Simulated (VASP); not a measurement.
A run of VASP 6.6.1:

Contents of INCAR:

```
SYSTEM = Re
ALGO = Normal
EDIFF = 1E-6
ENCUT = 520
GGA = PE
ISIF = 2
ISMEAR = -1
LASPH = .TRUE.
LCHARG = .FALSE.
LREAL = .FALSE.
LWAVE = .FALSE.
NBANDS = 10
NELM = 80
PREC = Accurate
SIGMA = 0.05
```

File KPOINTS:

```
k-points
0
G
  15 15 15
  0 0 0
```

Contents of POSCAR:

```
Re
1.0
   -1.5465749775      1.5465749775      1.5465749775
    1.5465749775     -1.5465749775      1.5465749775
    1.5465749775      1.5465749775     -1.5465749775
Re
1
Direct
    0.0000000000      0.0000000000      0.0000000000
```

Potentials or basis: VASP PAW PBE potentials, release 64 (Re).

Command:

```console
$ cat potpaw_PBE.64/Re/POTCAR > POTCAR
$ mpirun -np 1 vasp_std > vasp.out
```

Hardware: 1 thread of Intel(R) Xeon(R) 6975P-C (Granite Rapids) (shared host).

Q: How long does it take, and how much memory?

A: Wall time 6.3 s on 1 thread of Intel(R) Xeon(R) 6975P-C (Granite Rapids) (shared host), peak memory 0.14 GiB. Counts: scf iterations 11, k points 120.
